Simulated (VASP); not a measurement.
A run of VASP 6.6.1 is set up as follows.

The input INCAR:

```
SYSTEM = RbCl
ALGO     = Normal         ! electronic algorithm
EDIFF    = 1E-6           ! SCF threshold, eV
ENCUT    = 500            ! plane-wave cutoff, eV
GGA_COMPAT= .False.      
ISIF     = 2              ! what is computed and relaxed
ISMEAR   = -1             ! smearing method
LASPH    = .True.         ! aspherical terms in the spheres
LCHARG   = .False.        ! write CHGCAR
LREAL    = .False.        ! projectors in reciprocal space
LWAVE    = .False.        ! write WAVECAR
NBANDS   = 15             ! bands
NELM     = 120            ! most SCF steps
PREC     = Accurate       ! precision mode
SIGMA    = 0.05           ! smearing width, eV
```

KPOINTS

```
k-points
0
Gamma
  7 7 7
  0 0 0
```

Contents of POSCAR:

```
RbCl
1.0
    0.0000000000      3.2297513325      3.2297513325
    3.2297513325      0.0000000000      3.2297513325
    3.2297513325      3.2297513325      0.0000000000
Rb Cl
1 1
Direct
    0.0000000000      0.0000000000      0.0000000000
    0.5000000000      0.5000000000      0.5000000000
```

Potentials or basis: VASP PAW LDA potentials, release 64 (Rb_sv, Cl).

The run is started by

```bash
$ cat potpaw_LDA.64/Rb_sv/POTCAR potpaw_LDA.64/Cl/POTCAR > POTCAR
$ mpirun -np 1 vasp_std > vasp.out
```

Predict the band gap on the k mesh.

4.73 eV.

What does it give for the pressure?

-0.7 GPa.

Cost: the LDA single point behind this (2 atoms in its input) took 23 s (wall time) on one MPI rank of AMD EPYC 7R43 (Zen 3). The host was shared with other jobs, which can slow a run.
